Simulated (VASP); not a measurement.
Input of a VASP 6.6.1 run:

The input INCAR:

```
  PREC = Accurate
  ENCUT = 400
  EDIFF = 1E-6
  ISMEAR = 0
  SIGMA = 0.05
  LREAL = False
  LASPH = True
  NELM = 120
  ALGO = Normal
  ISIF = 2
  LWAVE = False
  LCHARG = True
  GGA = CA
  LELF = True
  LVHAR = True
  NBANDS = 38
  GGA_COMPAT = False
```

The input KPOINTS:

```
Automatic mesh
0
Gamma
  3 3 3
  0.5 0.5 0.5
```

Contents of POSCAR:

```
Ti4Al3
1.0
    5.7345200000      0.0000000000      0.0000000000
   -2.8672600000      4.9662400000      0.0000000000
    0.0000000000      0.0000000000      4.6780800000
Ti Al
4 3
Direct
    0.0000000000      0.0000000000      0.0000000000
    0.0000000000      0.5000000000      0.0000000000
    0.5000000000      0.0000000000      0.0000000000
    0.5000000000      0.5000000000      0.0000000000
    0.1666666331      0.8333332662      0.5000000000
    0.6616655373      0.3278043349      0.5000000000
    0.6666666331      0.8333332662      0.5000000000
```

Potentials or basis: VASP PAW LDA potentials, release 64 (Ti_sv, Al).

The run is started by

```bash
$ cat potpaw_LDA.64/Ti_sv/POTCAR potpaw_LDA.64/Al/POTCAR > POTCAR
$ mpirun -np 1 vasp_std > vasp.out
```

Task: Estimate the band gap on the k mesh.

Result: Zero (an odd number of electrons rules out a gap without spin polarisation).

Task: What does it give for the largest force?

Result: 0.466 eV/Å.

Task: What does it give for the pressure?

Result: -8.4 GPa.

Forces on the atoms (eV/Å):
```
Ti   0.008 -0.446  0.000
Ti  -0.417  0.208  0.000
Ti  -0.005 -0.038  0.000
Ti   0.398  0.222  0.000
Al   0.050  0.003  0.000
Al   0.027  0.032  0.000
Al  -0.061  0.019  0.000
```

Caveat: the k points lie up to 0.45 Å⁻¹ apart, too coarse for converged energies and pressures of a metal.

Timing: the LDA single point behind this (7 atoms in its input) needed 2 min (wall time) on one MPI rank of Intel Xeon 8481C. The host was shared, so the time is rough.
